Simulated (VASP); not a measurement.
# HfTe (Fm-3m) in VASP: notebook

Runs on HfTe. Level: PBEsol. Tasks: relaxation of cell and atoms, single point.

Program: VASP 6.6.1. These are calculated values, not measurements. Logs are shortened: lines on timing, memory, paths and dates and some standing lists are left out, and cuts for length are marked.

## (1) The cell of the first run

Symmetry: Fm-3m, No. 225, cubic system. Conventional cell: a = 5.749 Å, b = 5.749 Å, c = 5.749 Å, α = 90.00°, β = 90.00°, γ = 90.00°. Hf (site symmetry m-3m) has 6 Te at 2.87 Å within 3.8 Å. Te (site symmetry m-3m) has 6 Hf at 2.87 Å within 3.8 Å.

## (2) Relaxation of cell and atoms, PBEsol

File INCAR:

```
ALGO = Normal
EDIFF = 1E-7
EDIFFG = -0.001
ENCUT = 500
GGA = PS
GGA_COMPAT = F
IBRION = 2
ISIF = 3
ISMEAR = -1
LASPH = T
LCHARG = F
LREAL = F
LWAVE = F
NELM = 120
NELMIN = 4
NSW = 80
PREC = Accurate
SIGMA = 0.15
```

File KPOINTS:

```
k-points
0
Gamma
  12 12 12
```

File POSCAR:

```
HfTe
1.0
    0.0000000000      2.8746595530      2.8746595530
    2.8746595530      0.0000000000      2.8746595530
    2.8746595530      2.8746595530      0.0000000000
Hf Te
1 1
Direct
    0.0000000000      0.0000000000      0.0000000000
    0.5000000000      0.5000000000      0.5000000000
```

Potentials or basis: VASP PAW PBE potentials, release 64 (Hf_pv, Te).

The run is started by

```
$ cat potpaw_PBE.64/Hf_pv/POTCAR potpaw_PBE.64/Te/POTCAR > POTCAR
$ mpirun -np 1 vasp_std > vasp.out
```

OUTCAR:

```text
EDIFF = 1E-7
   EDIFFG = -0.001
   ENCUT = 500
   GGA = PS
   IBRION = 2
   ISIF = 3
   ISMEAR = -1
   LASPH = T
   LREAL = F
   NELM = 120
   NELMIN = 4
   NSW = 80
   PREC = Accurate

 ion  position               nearest neighbor table
   1  0.000  0.000  0.000-   2 2.87   2 2.87   2 2.87   2 2.87   2 2.87   2 2.87
   2  0.500  0.500  0.500-   1 2.87   1 2.87   1 2.87   1 2.87   1 2.87   1 2.87

  LATTYP: Found a face centered cubic cell.
 ALAT       =     5.7493191060

  Lattice vectors:

 A1 = (   0.0000000000,   2.8746595530,   2.8746595530)
 A2 = (   2.8746595530,   0.0000000000,   2.8746595530)
 A3 = (   2.8746595530,   2.8746595530,   0.0000000000)

Analysis of symmetry for initial positions (statically):
=====================================================================
 Subroutine PRICEL returns:
 Original cell was already a primitive cell.

 Routine SETGRP: Setting up the symmetry group for a
 face centered cubic supercell.

 Subroutine GETGRP returns: Found 48 space group operations
 (whereof 48 operations were pure point group operations)
 out of a pool of 48 trial point group operations.

The static configuration has the point symmetry O_h .

Analysis of symmetry for dynamics (positions and initial velocities):
=====================================================================
 Subroutine PRICEL returns:
 Original cell was already a primitive cell.

 Routine SETGRP: Setting up the symmetry group for a
 face centered cubic supercell.

 Subroutine GETGRP returns: Found 48 space group operations
 (whereof 48 operations were pure point group operations)
 out of a pool of 48 trial point group operations.

The dynamic configuration has the point symmetry O_h .

 Subroutine INISYM returns: Found 48 space group operations
 (whereof 48 operations are pure point group operations),
 and found     1 'primitive' translations

----------------------------------------------------------------------------------------

                                     Primitive cell

  volume of cell :      47.5105

  direct lattice vectors                    reciprocal lattice vectors
     0.000000000  2.874659553  2.874659553    -0.173933640  0.173933640  0.173933640
     2.874659553  0.000000000  2.874659553     0.173933640 -0.173933640  0.173933640
     2.874659553  2.874659553  0.000000000     0.173933640  0.173933640 -0.173933640

  length of vectors
     4.065382527  4.065382527  4.065382527     0.301261902  0.301261902  0.301261902

  position of ions in fractional coordinates (direct lattice)
     0.000000000  0.000000000  0.000000000
     0.500000000  0.500000000  0.500000000

  ion indices of the primitive-cell ions
   primitive index   ion index
                 1           1
                 2           2

----------------------------------------------------------------------------------------

 KPOINTS: k-points

Automatic generation of k-mesh.
 Grid dimensions read from file:
 generate k-points for:   12   12   12

 Generating k-lattice:

  Cartesian coordinates                     Fractional coordinates (reciprocal lattice)
    -0.014494470  0.014494470  0.014494470     0.083333333  0.000000000  0.000000000
     0.014494470 -0.014494470  0.014494470     0.000000000  0.083333333  0.000000000
     0.014494470  0.014494470 -0.014494470     0.000000000  0.000000000  0.083333333

  Length of vectors
     0.025105158  0.025105158  0.025105158

  Shift w.r.t. Gamma in fractional coordinates (k-lattice)
     0.000000000  0.000000000  0.000000000

 Subroutine IBZKPT returns following result:
 ===========================================

 Found     72 irreducible k-points:

 Following reciprocal coordinates:
            Coordinates               Weight
  0.000000  0.000000  0.000000      1.000000
  0.083333  0.000000  0.000000      8.000000
  0.166667  0.000000  0.000000      8.000000
  0.250000  0.000000  0.000000      8.000000
  0.333333  0.000000  0.000000      8.000000
  0.416667  0.000000  0.000000      8.000000
[... 16 lines left out ...]
  0.500000  0.166667  0.000000     24.000000
 -0.416667  0.166667  0.000000     24.000000
 [... further k-points ...]
   k-points           NKPTS =     72   k-points in BZ     NKDIM =     72   number of bands    NBANDS=     12
   number of dos      NEDOS =    301   number of ions     NIONS =      2
   total plane-waves  NPLWV =  27000
   dimension x,y,z NGX =    30 NGY =   30 NGZ =   30
   dimension x,y,z NGXF=    60 NGYF=   60 NGZF=   60
   ions per type =               1   1
   NGX,Y,Z   is equivalent  to a cutoff of  12.27, 12.27, 12.27 a.u.
   NGXF,Y,Z  is equivalent  to a cutoff of  24.54, 24.54, 24.54 a.u.
 SYSTEM =  unknown system
   PREC   = accura    normal or accurate (medium, high low for compatibility)
   ISTART =      0    job   : 0-new  1-cont  2-samecut
   ICHARG =      2    charge: 1-file 2-atom 10-const
   ISPIN  =      1    spin polarized calculation?
   LNONCOLLINEAR =      F non collinear calculations
   LSORBIT =      F    spin-orbit coupling
   LASPH  =      T    aspherical Exc in radial PAW
   ENCUT  =  500.0 eV  36.75 Ry    6.06 a.u.   7.41  7.41  7.41*2*pi/ulx,y,z
   NELM   =    120;   NELMIN=  4; NELMDL= -5     # of ELM steps
   EDIFF  = 0.1E-06   stopping-criterion for ELM
   LREAL  =      F    real-space projection
   EDIFFG = -.1E-02   stopping-criterion for IOM
   NSW    =     80    number of steps for IOM
   IBRION =      2    ionic relax: 0-MD 1-quasi-New 2-CG
   NFREE  =      1    steps in history (QN), initial steepest desc. (CG)
   ISIF   =      3    stress and relaxation
   ISYM   =      2    0-nonsym 1-usesym 2-fastsym
   POTIM  = 0.5000    time-step for ionic-motion
   TEBEG  =    0.0;   TEEND  =   0.0 temperature during run
   PSTRESS=    0.0 pullay stress
   NELECT =      16.0000    total number of electrons
   NUPDOWN=      -1.0000    fix difference up-down
   EMIN   =  10.00;   EMAX   =-10.00  energy-range for DOS
   EFERMI =   0.00;   METHOD = LEGACY
   ISMEAR =    -1;   SIGMA  =   0.15  broadening in eV -4-tet -1-fermi 0-gaus
   EFERMI_NEDOS =   21; number of points for ismear=-14 and -15
   IALGO  =     38    algorithm
   IMIX   =      4    mixing-type and parameters
     AMIX     =   0.40;   BMIX     =  1.00
     AMIX_MAG =   1.60;   BMIX_MAG =  1.00
  volume/ion in A,a.u.               =      23.76       160.31
  Fermi-wavevector in a.u.,A,eV,Ry     =   1.138986  2.152372 17.650692  1.297289
  Thomas-Fermi vector in A             =   2.275690
   LORBIT       =      0    0 simple, 1 ext, 2 COOP (PROOUT), +10 PAW based schemes
   GGA     = PS    functional components
   LHFCALC =     F    Hartree Fock is set to
   AEXX    =    0.0000 exact exchange contribution
   IVDW    =     0    specifies the selected vdW correction
   LEPSILON=     F    determine dielectric tensor
   LRPA    =     F    only Hartree local field effects (RPA)
 conjugate gradient relaxation of ions
 non-spin polarized calculation
  energy-cutoff  :      500.00
  volume of cell :       47.51
 maximum number of plane-waves:      1243
 NGX is ok and might be reduce to    30

--------------------------------------- Ionic step        1  -------------------------------------------

 number of electron      16.0000002 magnetization

 Free energy of the ion-electron system (eV)
  ---------------------------------------------------
  ext. energy  EPLUGINS =         0.00000000
  ---------------------------------------------------
  free energy    TOTEN  =       -14.55180291 eV

  energy without entropy =      -14.41671798  energy(sigma->0) =      -14.48426044

------------------------ aborting loop because EDIFF is reached ----------------------------------------

  FORCE on cell =-STRESS in cart. coord.  units (eV):
  Direction    XX          YY          ZZ          XY          YZ          ZX
  --------------------------------------------------------------------------------------
  -------------------------------------------------------------------------------------
  Total        0.1092953      0.1092953      0.1092953      0.0000000     -0.0000000      0.0000000
  in kB        3.6857232      3.6857232      3.6857232      0.0000000     -0.0000000      0.0000000
  external PRESSURE =       3.6857232 kB  Pullay stress =       0.0000000 kB

 VOLUME and BASIS-vectors are now :
 -----------------------------------------------------------------------------
  energy-cutoff  :      500.00
  volume of cell :       47.51
      direct lattice vectors                 reciprocal lattice vectors
     0.000000000  2.874659553  2.874659553    -0.173933640  0.173933640  0.173933640
     2.874659553  0.000000000  2.874659553     0.173933640 -0.173933640  0.173933640
     2.874659553  2.874659553  0.000000000     0.173933640  0.173933640 -0.173933640
[... 37 lines left out ...]
 POSITION                                       TOTAL-FORCE (eV/Angst)
 -----------------------------------------------------------------------------------
      5.76448      2.88224      2.88224        -0.000000     -0.000000     -0.000000
      2.88224      2.88224      2.88224         0.000000      0.000000      0.000000
 -----------------------------------------------------------------------------------
    total drift:                               -0.000000      0.000000      0.000000

  FREE ENERGIE OF THE ION-ELECTRON SYSTEM (eV)
  ---------------------------------------------------
  free  energy   TOTEN  =       -14.5517567158 eV

  energy  without entropy=      -14.4143896927  energy(sigma->0) =      -14.48307320

--------------------------------------- Ionic step        3  -------------------------------------------

 number of electron      16.0000002 magnetization

 Free energy of the ion-electron system (eV)
  ---------------------------------------------------
  ext. energy  EPLUGINS =         0.00000000
  ---------------------------------------------------
  free energy    TOTEN  =       -14.55200437 eV

  energy without entropy =      -14.41584806  energy(sigma->0) =      -14.48392622

 E-fermi :   8.3103     XC(G=0): -10.9277

 val. band max:        8.3031625265   @ k =   0.2500   0.2500   0.0000
 cond. band min:       8.3454411784   @ k =  -0.0833   0.0833   0.0000
 fundamental gap:      0.0422786519
 Fermi energy:         8.3102934192

 k-point     1 :       0.0000    0.0000    0.0000
  band No.  band energies     occupation
      1     -23.6219      2.00000
      2     -23.6219      2.00000
      3     -23.6219      2.00000
      4      -6.0647      2.00000
      5       6.2353      2.00000
      6       6.2353      2.00000
      7       6.2353      2.00000
      8       7.2334      1.99848
      9       7.2334      1.99848
     10       7.2334      1.99848
     11       7.8557      1.90786
     12       7.8557      1.90786

 k-point     2 :       0.0833    0.0000    0.0000
  band No.  band energies     occupation
      1     -23.6272      2.00000
      2     -23.6221      2.00000
      3     -23.6221      2.00000
      4      -5.9798      2.00000
      5       5.4004      2.00000
      6       5.7423      2.00000
      7       5.7423      2.00000
      8       7.3861      1.99579
      9       7.3861      1.99579
     10       7.5370      1.98853
     11       8.4218      0.64451
     12       8.4218      0.64451
[... 316 lines left out ...]
 k-point    24 :      -0.4167    0.1667    0.0000
  band No.  band energies     occupation
      1     -23.6916      2.00000
      2     -23.6400      2.00000
      3     -23.6283      2.00000
      4      -4.3709      2.00000
      5       0.9652      2.00000
      6       3.2607      2.00000
      7       3.6015      2.00000
      8       8.7156      0.12572
      9       9.0849      0.01137
     10       9.2439      0.00395
     11      11.1123      0.00000
     12      11.5378      0.00000

 [... further k-points ...]

------------------------ aborting loop because EDIFF is reached ----------------------------------------

  FORCE on cell =-STRESS in cart. coord.  units (eV):
  Direction    XX          YY          ZZ          XY          YZ          ZX
  --------------------------------------------------------------------------------------
  -------------------------------------------------------------------------------------
  Total        0.0014288      0.0014288      0.0014288     -0.0000000     -0.0000000      0.0000000
  in kB        0.0480041      0.0480041      0.0480041     -0.0000000     -0.0000000      0.0000000
  external PRESSURE =       0.0480041 kB  Pullay stress =       0.0000000 kB

 VOLUME and BASIS-vectors are now :
 -----------------------------------------------------------------------------
  energy-cutoff  :      500.00
  volume of cell :       47.69
      direct lattice vectors                 reciprocal lattice vectors
     0.000000000  2.878226184  2.878226184    -0.173718106  0.173718106  0.173718106
     2.878226184 -0.000000000  2.878226184     0.173718106 -0.173718106  0.173718106
     2.878226184  2.878226184  0.000000000     0.173718106  0.173718106 -0.173718106

 POSITION                                       TOTAL-FORCE (eV/Angst)
 -----------------------------------------------------------------------------------
      0.00000      0.00000      0.00000         0.000000     -0.000000      0.000000
      2.87823      2.87823      2.87823        -0.000000      0.000000     -0.000000
 -----------------------------------------------------------------------------------
    total drift:                               -0.000000      0.000000      0.000000

  FREE ENERGIE OF THE ION-ELECTRON SYSTEM (eV)
  ---------------------------------------------------
  free  energy   TOTEN  =       -14.5520043688 eV

  energy  without entropy=      -14.4158480629  energy(sigma->0) =      -14.48392622

 reached required accuracy - stopping structural energy minimisation
```

Run time: 72 s. Hardware: 1 thread of Intel Xeon 8481C, shared host; peak memory 0.21 GiB.

Results:

| Quantity | Value |
| --- | --- |
| Free energy | -14.5520 eV |
| Relaxed volume | 23.84 Å³/atom |
| Relaxed cell | a = 4.070 Å, b = 4.070 Å, c = 4.070 Å, α = 60.00°, β = 60.00°, γ = 60.00° |
| Space group after relaxing (to 0.1 Å) | Fm-3m (No. 225) |
| Energy gained by relaxing | 0.1 meV/atom |
| Ionic steps | 3 |
| Pressure after relaxing | 0.0 GPa |

Step by step:
| step | energy change (eV) | largest force (eV/Å) | pressure (GPa) | volume (Å³) |
| --- | --- | --- | --- | --- |
| 1 | 0.0000 | 0.0000 | 0.37 | 47.51 |
| 2 | 0.0000 | 0.0000 | -0.39 | 47.89 |
| 3 | -0.0002 | 0.0000 | 0.00 | 47.69 |

Final structure:
```yaml
crystal:
  lattice:
    - [0.00000, 2.87823, 2.87823]
    - [2.87823, 0.00000, 2.87823]
    - [2.87823, 2.87823, 0.00000]
  atoms:
    - { symbol: Hf, position: [0.00000, 0.00000, 0.00000] }
    - { symbol: Te, position: [0.50000, 0.50000, 0.50000] }
```

Caveat: the highest band is partly filled, so the run has too few bands; the PAW data sets were made with another functional, which shifts forces and pressure a little; spin-orbit coupling is left out, which moves the levels of the heavy elements.

## (3) Single point, PBEsol

This run uses another cell than the first one, of 23.89 Å³/atom.

File INCAR:

```
SYSTEM = HfTe
PREC     = Accurate       ! precision mode
ENCUT    = 500            ! plane-wave cutoff, eV
EDIFF    = 1E-6           ! SCF threshold, eV
ISMEAR   = -1             ! smearing method
SIGMA    = 0.15           ! smearing width, eV
LREAL    = .False.        ! projectors in reciprocal space
LASPH    = .True.         ! aspherical terms in the spheres
NELM     = 120            ! most SCF steps
ALGO     = Normal         ! electronic algorithm
ISIF     = 2              ! what is computed and relaxed
LWAVE    = .False.        ! write WAVECAR
LCHARG   = .True.         ! write CHGCAR
GGA      = PS             ! functional
LELF     = .True.         ! ELF
LVHAR    = .True.       
NBANDS   = 15             ! bands
GGA_COMPAT= .False.
```

File KPOINTS:

```
regular mesh
0
Gamma
  12 12 12
  0 0 0
```

File POSCAR:

```
HfTe
1.0
    0.0000000000      2.8801688544      2.8801688544
    2.8801688544      0.0000000000      2.8801688544
    2.8801688544      2.8801688544      0.0000000000
Hf Te
1 1
Direct
    0.0000000000      0.0000000000      0.0000000000
    0.5000000000      0.5000000000      0.5000000000
```

Potentials or basis: VASP PAW PBE potentials, release 64 (Hf_pv, Te).

The run is started by

```
$ cat potpaw_PBE.64/Hf_pv/POTCAR potpaw_PBE.64/Te/POTCAR > POTCAR
$ mpirun -np 1 vasp_std > vasp.out
```

Wall time 44 s (1 thread of Intel Xeon 8481C, shared host); peak memory 0.21 GiB.

The run converged. Its results:

* Free energy: -14.5520 eV
* Pressure: -0.2 GPa
* Band gap on the k mesh: zero (bands 8 and 9 overlap by 2.14 eV)

Levels at points of the mesh, in eV from the Fermi level:
| k point | band 4 | band 5 | band 6 | band 7 | band 8 | band 9 | band 10 | band 11 | band 12 | band 13 |
| --- | --- | --- | --- | --- | --- | --- | --- | --- | --- | --- |
| (0.00, 0.00, 0.00) | -14.36 | -2.08 | -2.08 | -2.08 | -1.07 | -1.07 | -1.07 | -0.45 | -0.45 | 1.64 |
| (0.50, 0.00, 0.00) | -12.65 | -7.76 | -4.78 | -4.78 | 1.07 | 1.07 | 1.08 | 1.57 | 4.44 | 4.44 |
| (0.50, 0.50, 0.00) | -12.96 | -6.08 | -3.71 | -3.71 | -2.83 | -0.22 | 0.53 | 1.92 | 1.92 | 3.35 |

Caveat: the PAW data sets were made with another functional, which shifts forces and pressure a little; spin-orbit coupling is left out, which moves the levels of the heavy elements.

(Part 1 of 2 ends here.)

The gap in the log of VASP goes by the Fermi energy; the results here count the filled bands.